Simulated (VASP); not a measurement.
# Al in VASP: notebook

Al is run at these levels: LDA; tasks: single point, relaxation of the atoms.

Program: VASP 6.6.1. These are calculated values, not measurements. Logs are shortened: lines on timing, memory, paths and dates and some standing lists are left out, and cuts for length are marked.

## 1. The cell of the first run

The cell holds a slab with vacuum, 13 atoms: a = 5.634 Å, b = 5.634 Å, c = 20.032 Å, α = 90.00°, β = 90.00°, γ = 120.00°.

## 2. Single point, LDA

File INCAR:

```
SYSTEM = Al
  PREC = Accurate
  ENCUT = 520
  EDIFF = 1E-6
  ISMEAR = 0
  SIGMA = 0.1
  LREAL = .FALSE.
  LASPH = .TRUE.
  NELM = 80
  ALGO = Normal
  ISIF = 2
  LWAVE = .FALSE.
  LCHARG = .TRUE.
  LDIPOL = .TRUE.
  IDIPOL = 3
  DIPOL = 0.5 0.5 0.331
  GGA = CA
  LELF = .TRUE.
  LVHAR = .TRUE.
  LVACPOTAV = .TRUE.
  NBANDS = 32
```

File KPOINTS:

```
regular mesh
0
G
  6 6 1
  0 0 0
```

File POSCAR:

```
Al
1.0
    5.6336864727      0.0000000000      0.0000000000
   -2.8168432363      4.8789156023      0.0000000000
    0.0000000000      0.0000000000     20.0321727095
Al
13
Direct
    0.3333333333      0.1666666667      0.1996787896
    0.3333333333      0.6666666667      0.1996787896
    0.8333333333      0.1666666667      0.1996787896
    0.8333333333      0.6666666667      0.1996787896
    0.1666666667      0.3333333333      0.3128097176
    0.1666666667      0.8333333333      0.3128097176
    0.6666666667      0.3333333333      0.3128097176
    0.6666666667      0.8333333333      0.3128097176
    0.0000000000      0.0000000000      0.4259234799
    0.0000000000      0.5000000000      0.4259234799
    0.5000000000      0.0000000000      0.4259234799
    0.5000000000      0.5000000000      0.4259234799
    0.0000000000      0.0000000000      0.5506051207
```

Potentials or basis: VASP PAW LDA potentials, release 64 (Al).

Command:

```bash
> cat potpaw_LDA.64/Al/POTCAR > POTCAR
> mpirun -np 1 vasp_std > vasp.out
```

OUTCAR:

```text
SYSTEM = Al
   PREC = Accurate
   ENCUT = 520
   EDIFF = 1E-6
   ISMEAR = 0
   LREAL = .FALSE.
   LASPH = .TRUE.
   NELM = 80
   ISIF = 2
   GGA = CA

 ion  position               nearest neighbor table
   1  0.333  0.167  0.200-   5 2.79   6 2.79   7 2.79   2 2.82   2 2.82   3 2.82   3 2.82   4 2.82
                             4 2.82
   2  0.333  0.667  0.200-   6 2.79   5 2.79   8 2.79   1 2.82   1 2.82   4 2.82   4 2.82   3 2.82
                             3 2.82
   3  0.833  0.167  0.200-   7 2.79   8 2.79   5 2.79   4 2.82   4 2.82   1 2.82   1 2.82   2 2.82
                             2 2.82
   4  0.833  0.667  0.200-   8 2.79   7 2.79   6 2.79   3 2.82   3 2.82   2 2.82   2 2.82   1 2.82
                             1 2.82
   5  0.167  0.333  0.313-   9 2.79  12 2.79  10 2.79   1 2.79   2 2.79   3 2.79   6 2.82   6 2.82
                             7 2.82   7 2.82   8 2.82   8 2.82
   6  0.167  0.833  0.313-  10 2.79  11 2.79   9 2.79   2 2.79   1 2.79   4 2.79   5 2.82   5 2.82
                             8 2.82   8 2.82   7 2.82   7 2.82
   7  0.667  0.333  0.313-  11 2.79  10 2.79  12 2.79   3 2.79   4 2.79   1 2.79   8 2.82   8 2.82
                             5 2.82   5 2.82   6 2.82   6 2.82
   8  0.667  0.833  0.313-  12 2.79   9 2.79  11 2.79   4 2.79   3 2.79   2 2.79   7 2.82   7 2.82
                             6 2.82   6 2.82   5 2.82   5 2.82
   9  0.000  0.000  0.426-  13 2.50   5 2.79   8 2.79   6 2.79  10 2.82  10 2.82  11 2.82  11 2.82
                            12 2.82  12 2.82
  10  0.000  0.500  0.426-   6 2.79   7 2.79   5 2.79   9 2.82   9 2.82  12 2.82  12 2.82  11 2.82
                            11 2.82
  11  0.500  0.000  0.426-   7 2.79   6 2.79   8 2.79  12 2.82  12 2.82   9 2.82   9 2.82  10 2.82
                            10 2.82
  12  0.500  0.500  0.426-   8 2.79   5 2.79   7 2.79  11 2.82  11 2.82  10 2.82  10 2.82   9 2.82
                             9 2.82
  13  0.000  0.000  0.551-   9 2.50

  LATTYP: Found a hexagonal cell.
 ALAT       =     5.6336864727
 C/A-ratio  =     3.5557840868

  Lattice vectors:

 A1 = (   5.6336864727,   0.0000000000,   0.0000000000)
 A2 = (  -2.8168432363,   4.8789156023,   0.0000000000)
 A3 = (   0.0000000000,   0.0000000000,  20.0321727095)

Analysis of symmetry for initial positions (statically):
=====================================================================
 Subroutine PRICEL returns:
 Original cell was already a primitive cell.

 Routine SETGRP: Setting up the symmetry group for a
 hexagonal supercell.

 Subroutine GETGRP returns: Found  6 space group operations
 (whereof  6 operations were pure point group operations)
 out of a pool of 24 trial point group operations.

The static configuration has the point symmetry C_3v.

Analysis of symmetry for dynamics (positions and initial velocities):
[... 140 lines left out ...]
   GGA     = CA    functional components
   LHFCALC =     F    Hartree Fock is set to
   AEXX    =    0.0000 exact exchange contribution
   IVDW    =     0    specifies the selected vdW correction
   LEPSILON=     F    determine dielectric tensor
   LRPA    =     F    only Hartree local field effects (RPA)
 non-spin polarized calculation
 Gauss-broadening in eV      SIGMA  =   0.10
  energy-cutoff  :      520.00
  volume of cell :      550.61
 maximum number of plane-waves:     14919
 NGX is ok and might be reduce to    42

 dipolmoment           0.000000      0.000000      0.000058 electrons x Angstroem

 number of electron      39.0000001 magnetization

 dipolmoment           0.000000      0.000000     -0.002144 electrons x Angstroem

 Free energy of the ion-electron system (eV)
  ---------------------------------------------------
  ext. energy  EPLUGINS =         0.00000000
  ---------------------------------------------------
  free energy    TOTEN  =       -49.69692790 eV

  energy without entropy =      -49.67338915  energy(sigma->0) =      -49.68515853

 E-fermi :   0.5536     XC(G=0):  -5.1105

 val. band max:        0.5183949199   @ k =   0.1667   0.1667   0.0000
 cond. band min:       0.7561742141   @ k =   0.1667   0.1667   0.0000
 fundamental gap:      0.2377792942
 Fermi energy:         0.5535618596

 k-point     1 :       0.0000    0.0000    0.0000
  band No.  band energies     occupation
      1     -10.2406      2.00000
      2      -8.5306      2.00000
      3      -6.0190      2.00000
      4      -4.3117      2.00000
      5      -4.2304      2.00000
      6      -4.2304      2.00000
[... 227 lines left out ...]
     30       3.5237      0.00000
     31       3.8685      0.00000
 [bands above 31 left out]

------------------------ aborting loop because EDIFF is reached ----------------------------------------

  FORCE on cell =-STRESS in cart. coord.  units (eV):
  Direction    XX          YY          ZZ          XY          YZ          ZX
  --------------------------------------------------------------------------------------
  -------------------------------------------------------------------------------------
  Total       -3.1448895     -3.1448895      0.8133724     -0.0000000      0.0000000     -0.0000000
  in kB       -9.1510713     -9.1510713      2.3667695     -0.0000000      0.0000000     -0.0000000
  external PRESSURE =      -5.3117911 kB  Pullay stress =       0.0000000 kB

 VOLUME and BASIS-vectors are now :
 -----------------------------------------------------------------------------
  energy-cutoff  :      520.00
  volume of cell :      550.61
      direct lattice vectors                 reciprocal lattice vectors
     5.633686473  0.000000000  0.000000000     0.177503666  0.102481789  0.000000000
    -2.816843236  4.878915602  0.000000000     0.000000000  0.204963578  0.000000000
     0.000000000  0.000000000 20.032172709     0.000000000  0.000000000  0.049919697

 POSITION                                       TOTAL-FORCE (eV/Angst)
 -----------------------------------------------------------------------------------
      1.40842      0.81315      4.00000        -0.018700     -0.010796     -0.083939
     -0.00000      3.25261      4.00000        -0.000000     -0.000000     -0.014831
      4.22526      0.81315      4.00000         0.018700     -0.010796     -0.083939
      2.81684      3.25261      4.00000         0.000000      0.021593     -0.083939
      0.00000      1.62631      6.26626        -0.000000     -0.037828      0.026164
     -1.40842      4.06576      6.26626        -0.032760      0.018914      0.026164
      2.81684      1.62631      6.26626        -0.000000     -0.000000      0.098832
      1.40842      4.06576      6.26626         0.032760      0.018914      0.026164
      0.00000      0.00000      8.53217        -0.000000     -0.000000     -0.867083
     -1.40842      2.43946      8.53217         0.021762      0.012564      0.316690
      2.81684      0.00000      8.53217        -0.000000     -0.025129      0.316690
      1.40842      2.43946      8.53217        -0.021762      0.012564      0.316690
      0.00000      0.00000     11.02982        -0.000000     -0.000000      0.006337
 -----------------------------------------------------------------------------------
    total drift:                                0.000000      0.000000      0.000012

  FREE ENERGIE OF THE ION-ELECTRON SYSTEM (eV)
  ---------------------------------------------------
  free  energy   TOTEN  =       -49.6969279015 eV

  energy  without entropy=      -49.6733891517  energy(sigma->0) =      -49.68515853

 vacuum level on the upper side and lower side of the slab         4.672         4.687
```

Run time: 5.2 min. Hardware: 1 thread of Intel Xeon Platinum 8259CL at 2.50GHz (Skylake/Cascade Lake), shared host; peak memory 0.44 GiB.

What came out:

```
Free energy            : -49.6969 eV
Largest force          : 0.867 eV/Å
Band gap on the k mesh : zero (an odd number of electrons rules out a gap without spin polarisation)
```

Forces on the atoms (eV/Å):
```
Al  -0.019 -0.011 -0.084
Al   0.000  0.000 -0.015
Al   0.019 -0.011 -0.084
Al   0.000  0.022 -0.084
Al   0.000 -0.038  0.026
Al  -0.033  0.019  0.026
Al   0.000  0.000  0.099
Al   0.033  0.019  0.026
Al   0.000  0.000 -0.867
Al   0.022  0.013  0.317
Al   0.000 -0.025  0.317
Al  -0.022  0.013  0.317
Al   0.000  0.000  0.006
```

## 3. Single point, LDA

File INCAR:

```
ALGO = Normal
DIPOL = 0.5 0.5 0.330
EDIFF = 1E-7
ENCUT = 520
GGA = CA
IDIPOL = 3
ISIF = 2
ISMEAR = 0
LASPH = True
LCHARG = True
LDIPOL = True
LELF = True
LREAL = False
LVACPOTAV = True
LVHAR = True
LWAVE = False
NBANDS = 32
NELM = 60
PREC = Accurate
SIGMA = 0.1
```

File KPOINTS:

```
k-points
0
Gamma
  6 6 1
```

Edit POSCAR of step 2 so:

```diff
@@ -20,2 +20,2 @@
     0.5000000000      0.5000000000      0.4259234799
-    0.0000000000      0.0000000000      0.5506051207
+    0.1666666667      0.3333333333      0.5322497421
```

Potentials or basis: VASP PAW LDA potentials, release 64 (Al).

Command:

```bash
> cat potpaw_LDA.64/Al/POTCAR > POTCAR
> mpirun -np 1 vasp_std > vasp.out
```

Wall time 5.4 min (1 thread of Intel Xeon Platinum 8259CL at 2.50GHz (Skylake/Cascade Lake), shared host); peak memory 0.44 GiB.

The run converged. Its results:

* Free energy: -50.3236 eV
* Largest force: 0.294 eV/Å
* Band gap on the k mesh: zero (an odd number of electrons rules out a gap without spin polarisation)

Forces on the atoms (eV/Å):
```
Al  -0.045  0.026 -0.093
Al   0.000 -0.052 -0.093
Al   0.045  0.026 -0.093
Al   0.000  0.000 -0.140
Al   0.000  0.000 -0.070
Al   0.033  0.019  0.074
Al   0.000 -0.038  0.074
Al  -0.033  0.019  0.074
Al   0.000 -0.293  0.024
Al  -0.254  0.147  0.024
Al   0.000  0.000  0.185
Al   0.254  0.147  0.024
Al   0.000  0.000  0.010
```

Levels at points of the mesh, in eV from the Fermi level:
```csv
k point,band 17,band 18,band 19,band 20,band 21,band 22,band 23,band 24
"(0.00, 0.00, 0.00)",-1.86,-0.89,-0.89,-0.49,-0.31,-0.14,-0.14,0.93
"(0.50, 0.00, 0.00)",-0.53,-0.40,-0.18,0.46,0.73,0.93,1.05,1.14
```

## 4. Single point, LDA

File INCAR:

```
  ALGO = Normal
  DIPOL = 0.5 0.5 0.330
  EDIFF = 1E-6
  ENCUT = 520
  IDIPOL = 3
  ISIF = 2
  ISMEAR = 0
  LASPH = True
  LCHARG = False
  LDIPOL = True
  LREAL = False
  LWAVE = False
  NBANDS = 32
  NELM = 100
  PREC = Accurate
  SIGMA = 0.1
```

KPOINTS is that of step 3.

Edit POSCAR of step 3 so:

```diff
@@ -20,2 +20,2 @@
     0.5000000000      0.5000000000      0.4259234799
-    0.1666666667      0.3333333333      0.5322497421
+    0.3333333333      0.1666666667      0.5330127769
```

Command:

```bash
> cat potpaw_LDA.64/Al/POTCAR > POTCAR
> mpirun -np 1 vasp_std > vasp.out
```

Run time: 5.1 min. Hardware: 1 thread of Intel Xeon Platinum 8259CL at 2.50GHz (Skylake/Cascade Lake), shared host; peak memory 0.44 GiB.

It converged, with:

| Item | Value |
| --- | --- |
| Free energy | -50.2832 eV |
| Largest force | 0.232 eV/Å |
| Band gap on the k mesh | zero (an odd number of electrons rules out a gap without spin polarisation) |

Forces in eV/Å, atoms in the order of the input:
```
Al   0.000  0.000 -0.154
Al  -0.016 -0.009 -0.091
Al   0.000  0.018 -0.091
Al   0.016 -0.009 -0.091
Al  -0.003  0.002 -0.028
Al   0.000 -0.004 -0.028
Al   0.003  0.002 -0.028
Al   0.000  0.000  0.159
Al  -0.100 -0.058  0.039
Al   0.000  0.000  0.232
Al   0.100 -0.058  0.039
Al   0.000  0.115  0.039
Al   0.000  0.000  0.005
```

Levels at points of the mesh, in eV from the Fermi level:
| k point | band 17 | band 18 | band 19 | band 20 | band 21 | band 22 | band 23 | band 24 |
| --- | --- | --- | --- | --- | --- | --- | --- | --- |
| (0.00, 0.00, 0.00) | -1.75 | -0.80 | -0.80 | -0.55 | -0.22 | -0.22 | -0.06 | 0.97 |
| (0.50, 0.00, 0.00) | -0.46 | -0.22 | -0.19 | 0.43 | 0.72 | 1.02 | 1.03 | 1.29 |

## 5. Relaxation of the atoms, LDA

File INCAR:

```
PREC = Accurate
ENCUT = 520
EDIFF = 1E-7
ISMEAR = 0
SIGMA = 0.1
LREAL = F
LASPH = T
NELM = 100
ALGO = Normal
ISIF = 2
LWAVE = F
LCHARG = F
LDIPOL = T
IDIPOL = 3
DIPOL = 0.5 0.5 0.329
GGA = CA
IBRION = 2
NSW = 36
EDIFFG = -0.025
```

File KPOINTS:

```
Automatic mesh
0
Gamma
  6 6 1
```

File POSCAR:

```
Al
1.0
    5.6336864727      0.0000000000      0.0000000000
   -2.8168432363      4.8789156023      0.0000000000
    0.0000000000      0.0000000000     20.0321727095
Al
13
Selective dynamics
Direct
    0.3333333333      0.1666666667      0.1996787896  F F F
    0.3333333333      0.6666666667      0.1996787896  F F F
    0.8333333333      0.1666666667      0.1996787896  F F F
    0.8333333333      0.6666666667      0.1996787896  F F F
    0.1666666667      0.3333333333      0.3128097176  F F F
    0.1666666667      0.8333333333      0.3128097176  F F F
    0.6666666667      0.3333333333      0.3128097176  F F F
    0.6666666667      0.8333333333      0.3128097176  F F F
    0.0000000000      0.0000000000      0.4259234799  F F F
    0.0000000000      0.5000000000      0.4259234799  F F F
    0.5000000000      0.0000000000      0.4259234799  F F F
    0.5000000000      0.5000000000      0.4259234799  F F F
    0.3333333333      0.1666666667      0.5191458091  F F T
```

Command:

```bash
> cat potpaw_LDA.64/Al/POTCAR > POTCAR
> mpirun -np 1 vasp_std > vasp.out
```

It took 10 min on 1 thread of AMD EPYC 7R13, shared host; peak memory 0.46 GiB.

Results (log left out):

| Item | Value |
| --- | --- |
| Free energy | -50.2832 eV |
| Energy gained by relaxing | 18.7 meV/atom |
| Ionic steps | 3 |
| Band gap on the k mesh | zero (an odd number of electrons rules out a gap without spin polarisation) |

Step by step:
| step | energy change (eV) | largest force on free atoms (eV/Å) | pressure (GPa) |
| --- | --- | --- | --- |
| 1 | 0.0000 | 1.9290 | 0.21 |
| 2 | -0.1429 | 1.1630 | -0.04 |
| 3 | -0.2436 | 0.0093 | -0.40 |

Final structure:
```yaml
crystal:
  lattice:
    - [5.63369, 0.00000, 0.00000]
    - [-2.81684, 4.87892, 0.00000]
    - [0.00000, 0.00000, 20.03217]
  atoms:
    - { symbol: Al, position: [0.33333, 0.16667, 0.19968] }
    - { symbol: Al, position: [0.33333, 0.66667, 0.19968] }
    - { symbol: Al, position: [0.83333, 0.16667, 0.19968] }
    - { symbol: Al, position: [0.83333, 0.66667, 0.19968] }
    - { symbol: Al, position: [0.16667, 0.33333, 0.31281] }
    - { symbol: Al, position: [0.16667, 0.83333, 0.31281] }
    - { symbol: Al, position: [0.66667, 0.33333, 0.31281] }
    - { symbol: Al, position: [0.66667, 0.83333, 0.31281] }
    - { symbol: Al, position: [0.00000, 0.00000, 0.42592] }
    - { symbol: Al, position: [0.00000, 0.50000, 0.42592] }
    - { symbol: Al, position: [0.50000, 0.00000, 0.42592] }
    - { symbol: Al, position: [0.50000, 0.50000, 0.42592] }
    - { symbol: Al, position: [0.33333, 0.16667, 0.53315] }
```

Levels at points of the mesh, in eV from the Fermi level:
```tsv
k point	band 18	band 19	band 20	band 21	band 22	band 23
(0.00, 0.00, 0.00)	-0.80	-0.80	-0.55	-0.22	-0.22	-0.06
(0.50, 0.00, 0.00)	-0.22	-0.19	0.43	0.72	1.02	1.03
```

## 6. Relaxation of the atoms, LDA

File INCAR:

```
SYSTEM = Al
PREC     = Accurate       ! precision mode
ENCUT    = 520            ! plane-wave cutoff, eV
EDIFF    = 1E-7           ! SCF threshold, eV
ISMEAR   = 0              ! smearing method
SIGMA    = 0.1            ! smearing width, eV
LREAL    = .False.        ! projectors in reciprocal space
LASPH    = .True.         ! aspherical terms in the spheres
NELM     = 80             ! most SCF steps
ALGO     = Normal         ! electronic algorithm
ISIF     = 2              ! what is computed and relaxed
LWAVE    = .False.        ! write WAVECAR
LCHARG   = .False.        ! write CHGCAR
LDIPOL   = .True.       
IDIPOL   = 3            
DIPOL    = 0.5 0.5 0.331
IBRION   = 2              ! ionic algorithm
NSW      = 36             ! ionic steps
EDIFFG   = -0.025         ! ionic threshold
```

File KPOINTS:

```
Automatic mesh
0
Gamma
  6 6 1
  0 0 0
```

Edit POSCAR of step 5 so:

```diff
@@ -21,2 +21,2 @@
     0.5000000000      0.5000000000      0.4259234799  F F F
-    0.3333333333      0.1666666667      0.5191458091  F F T
+    0.0000000000      0.0000000000      0.5467291476  F F T
```

Potentials or basis: VASP PAW LDA potentials, release 64 (Al).

Command:

```bash
> cat potpaw_LDA.64/Al/POTCAR > POTCAR
> mpirun -np 1 vasp_std > vasp.out
```

Wall time 13 min (1 thread of Intel Xeon 8481C, shared host); peak memory 0.46 GiB.

It converged, with:

```
Free energy               : -49.6969 eV
Energy gained by relaxing : 1.6 meV/atom
Ionic steps               : 3
Band gap on the k mesh    : zero (an odd number of electrons rules out a gap without spin polarisation)
```

Step by step:
```tsv
step	energy change (eV)	largest force on free atoms (eV/Å)	pressure (GPa)
1	0.0000	0.5526	-0.42
2	-0.0120	0.3496	-0.46
3	-0.0208	0.0040	-0.53
```

Final structure:
```cif
data_structure
_symmetry_space_group_name_H-M 'P 1'
_symmetry_Int_Tables_number 1
_cell_length_a 5.6337
_cell_length_b 5.6337
_cell_length_c 20.0322
_cell_angle_alpha 90.000
_cell_angle_beta 90.000
_cell_angle_gamma 120.000
_cell_volume 550.61
loop_
_atom_site_label
_atom_site_type_symbol
_atom_site_fract_x
_atom_site_fract_y
_atom_site_fract_z
_atom_site_occupancy
Al1 Al 0.33333 0.16667 0.19968 1
Al2 Al 0.33333 0.66667 0.19968 1
Al3 Al 0.83333 0.16667 0.19968 1
Al4 Al 0.83333 0.66667 0.19968 1
Al5 Al 0.16667 0.33333 0.31281 1
Al6 Al 0.16667 0.83333 0.31281 1
Al7 Al 0.66667 0.33333 0.31281 1
Al8 Al 0.66667 0.83333 0.31281 1
Al9 Al 0.00000 0.00000 0.42592 1
Al10 Al 0.00000 0.50000 0.42592 1
Al11 Al 0.50000 0.00000 0.42592 1
Al12 Al 0.50000 0.50000 0.42592 1
Al13 Al 0.00000 0.00000 0.55062 1
```

Levels at points of the mesh, in eV from the Fermi level:
```csv
k point,band 18,band 19,band 20,band 21,band 22,band 23
"(0.00, 0.00, 0.00)",-0.74,-0.44,-0.44,-0.25,-0.25,-0.13
"(0.50, 0.00, 0.00)",-0.23,-0.20,0.66,0.68,0.73,1.04
```

## 7. Overview

```tsv
task	cell	atoms held fixed (from 0)	atoms held along some axes (from 0)	gap on the mesh (eV)	largest force (eV/Å)
single point	a = 5.634, b = 5.634, c = 20.032 Å, angles 90.0, 90.0, 120.0°, 13 atoms, atomic positions A	-	-	none	0.87
single point	a = 5.634, b = 5.634, c = 20.032 Å, angles 90.0, 90.0, 120.0°, 13 atoms, atomic positions B	-	-	none	0.29
single point	a = 5.634, b = 5.634, c = 20.032 Å, angles 90.0, 90.0, 120.0°, 13 atoms, atomic positions C	-	-	none	0.23
relaxation of the atoms	atoms relaxed from a = 5.634, b = 5.634, c = 20.032 Å, angles 90.0, 90.0, 120.0°, 13 atoms, atomic positions D	[0, 1, 2, 3, 4, 5, 6, 7, 8, 9, 10, 11]	atom 12 along a and b	none	-
relaxation of the atoms	atoms relaxed from a = 5.634, b = 5.634, c = 20.032 Å, angles 90.0, 90.0, 120.0°, 13 atoms, atomic positions E	[0, 1, 2, 3, 4, 5, 6, 7, 8, 9, 10, 11]	atom 12 along a and b	none	-
```

Alike in all rows: level LDA; potentials or basis VASP PAW LDA potentials, release 64 (Al); no spin polarisation; k mesh 6 × 6 × 1; cutoff (eV) 520; smearing gaussian 0.1 eV.

Absolute energies hang on the potentials; compare differences alone.

The gap in the log of VASP goes by the Fermi energy; the results here count the filled bands.